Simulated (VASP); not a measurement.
A run of VASP 6.6.1:

File INCAR:

```
SYSTEM = MoS2
PREC     = Accurate       ! precision mode
ENCUT    = 520            ! plane-wave cutoff, eV
EDIFF    = 1E-6           ! SCF threshold, eV
ISMEAR   = 0              ! smearing method
SIGMA    = 0.01           ! smearing width, eV
LREAL    = .False.        ! projectors in reciprocal space
LASPH    = .True.         ! aspherical terms in the spheres
NELM     = 100            ! most SCF steps
ALGO     = Normal         ! electronic algorithm
ISIF     = 2              ! what is computed and relaxed
LWAVE    = .False.        ! write WAVECAR
LCHARG   = .False.        ! write CHGCAR
IBRION   = 2              ! ionic algorithm
NSW      = 80             ! ionic steps
EDIFFG   = -5E-4          ! ionic threshold
KPAR     = 4
```

KPOINTS

```
regular mesh
0
Gamma
  12 12 1
  0 0 0
```

POSCAR

```
MoS2
1.0
    3.1550000000      0.0000000000      0.0000000000
   -1.5775000000      2.7323101489      0.0000000000
    0.0000000000      0.0000000000     28.0000000000
Mo S
2 4
Direct
    0.3333333333      0.6666666667      0.3901785714
    0.6666666667      0.3333333333      0.6098214286
    0.6666666667      0.3333333333      0.4460714286
    0.6666666667      0.3333333333      0.3342857143
    0.3333333333      0.6666666667      0.6657142857
    0.3333333333      0.6666666667      0.5539285714
```

Potentials or basis: VASP PAW LDA potentials, release 64 (Mo_sv, S).

Launch:

```console
$ cat potpaw_LDA.64/Mo_sv/POTCAR potpaw_LDA.64/S/POTCAR > POTCAR
$ mpirun -np 4 vasp_std > vasp.out
```

Hardware: 4 MPI ranks on Oxide Virtual Turin-like Processor, on a shared host.

Estimate the wall time of this run.

Wall time 9 min on 4 MPI ranks on Oxide Virtual Turin-like Processor, on a shared host, peak memory 0.32 GiB a rank. Counts: scf iterations 173, k points 19, ion steps 38.
